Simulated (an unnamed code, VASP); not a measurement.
**One calculation of Nb2SnTe3, two programs**

Contents of INCAR:

```
ALGO = Normal ; EDIFF = 1E-6
EDIFFG = -0.04 ; ENCUT = 600
GGA = PE ; IBRION = 2
ISIF = 3 ; ISMEAR = 0
LASPH = True ; LCHARG = False
LREAL = False ; LWAVE = False
NELM = 100 ; NSW = 90
PREC = Accurate ; SIGMA = 0.1
```

The input KPOINTS:

```
k-points
0
Gamma
  4 4 4
```

POSCAR

```
Nb2SnTe3
1.0
    3.0525703800     -5.1147802500      0.0000000000
    3.0525703800      5.1147802500      0.0000000000
    0.0000000000      0.0000000000      4.7940070600
Nb Sn Te
2 1 3
Direct
    0.0000000000      0.5000000000      0.5000000000
    0.5000000000      0.0000000000      0.5000000000
    0.5000000000      0.5000000000      0.0000000000
    0.1601293000      0.8398707000      0.0000000000
    0.8398707000      0.1601293000      0.0000000000
    0.0000000000      0.0000000000      0.5000000000
```

Input for the unnamed code:

```yaml
crystal:
  lattice:
    - [3.05257038, -5.11478025, 0.0]
    - [3.05257038, 5.11478025, 0.0]
    - [0.0, 0.0, 4.79400706]
  atoms:
    - { symbol: Nb, position: [0.0, 0.5, 0.5] }
    - { symbol: Nb, position: [0.5, 0.0, 0.5] }
    - { symbol: Sn, position: [0.5, 0.5, 0.0] }
    - { symbol: Te, position: [0.1601293, 0.8398707, 0.0] }
    - { symbol: Te, position: [0.8398707, 0.1601293, 0.0] }
    - { symbol: Te, position: [0.0, 0.0, 0.5] }
basis:
  ecutwfc: 420
kpoints:
  mp_grid: { grid: [4, 4, 4] }
hamiltonian:
  xc: pbe
scf:
  occupations: { method: gaussian, width: 0.1 }
  lower_state_search: "off"
output:
  forces: true
  stress: true
  eigenvalues: true
relax:
  adjacent_minimum: "off"
  f_tol: 0.04
  max_steps: 70
  cell: { stress_tol: 0.4 }
```

Change from the starting cell: species swapped into the CeGa2Cu3 type (Cmmm, No. 65).

Alike in both runs: task relaxation of cell and atoms; functional PBE; k mesh 4 × 4 × 4; occupations gaussian, width 0.1 eV; no spin polarisation.

|  | VASP | unnamed code |
| --- | --- | --- |
| version | VASP 6.6.1 | unnamed code |
| potentials or method | VASP PAW PBE potentials, release 64 (Nb_sv, Sn_d, Te) | scalar-relativistic, plane waves, PAW |
| plane-wave cutoff (eV) | 600 | 420 |
| valence electrons in the cell | 58 | 88 |

VASP gave:

| Property | Result |
| --- | --- |
| gap on the k mesh at the Fermi level, each at its own relaxed structure (eV) | none |
| relaxed volume (Å³/atom) | 25.73 |
| relaxed length of the cell vector where the two differ most in proportion (Å) | 5.105 |

What did the unnamed code give for the same quantities?

gap on the k mesh at the Fermi level, each at its own relaxed structure (eV): none; relaxed volume (Å³/atom): 25.75; relaxed length of the cell vector where the two differ most in proportion (Å): 5.096.

A gap of «none» marks a metal or a gap that the smearing closes. VASP's potentials hold 58 valence electrons a cell and the unnamed code's 88, so a difference there can come from the potentials and not from the codes.

Neither program's run includes spin-orbit coupling.

Cost of the runs:

- unnamed code: 87 s of wall time on 1 thread of an Arm Neoverse V1, started by `dft run input.yaml --threads 1 --pin off --max-ram 2560MiB --backend cpu --events-out ev --progress --plain --runs-dir out`.

Each time is that of a single run on a shared host, so it is rough. The unnamed code's time covers its whole relaxation, of 7 steps. The unnamed code was a development build. These times show the scale of the cost.
